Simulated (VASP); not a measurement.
The system is PbS2.

```xyz
3
Lattice="1.9099 1.1027 5.8974 -1.9099 1.1027 5.8974 0.0000 -2.2053 5.8974" Properties=species:S:1:pos:R:3 pbc="T T T"
Pb    0.0000    0.0000    0.0000
S     0.0000    0.0000    4.3743
S     0.0000    0.0000   13.3179
```

Base run:

| Property | Result |
| --- | --- |
| Program | VASP 6.6.1 |
| Functional | PBE |
| Potentials or basis | VASP PAW PBE potentials, release 64 (Pb_d, S) |
| Cutoff | 500 eV |
| k mesh | 6 × 6 × 6 |
| Occupations | fermi-dirac, width 0.05 eV |
| Spin | no spin polarisation |

Its results: band gap on the k mesh 0.10 eV (least direct gap 0.28 eV); pressure 2.8 GPa; largest force 0.198 eV/Å.

**Question.** The run is repeated on the same cell with these changes: k mesh from 6 × 6 × 6 to 2 × 2 × 2; occupations from fermi-dirac, width 0.05 eV to fermi-dirac, width 0.02 eV. What comes out?

**Answer.** Band gap on the k mesh 0.29 eV (least direct gap 0.33 eV); pressure 7.4 GPa; largest force 0.360 eV/Å.

Caveats: some runs use coarse meshes; spin-orbit coupling is left out, which moves the levels of the heavy elements.

A k mesh can miss the band edges.

Of two timed runs behind this (PBE single point; inputs of 3 atoms), the shorter took 29 s of wall time and the longer 3 min, on one MPI rank of Intel Xeon (Emerald Rapids) or Intel Xeon 8481C. Launch command: `mpirun -np 1 vasp_std > vasp.out`. The hosts were shared, so the times are rough.
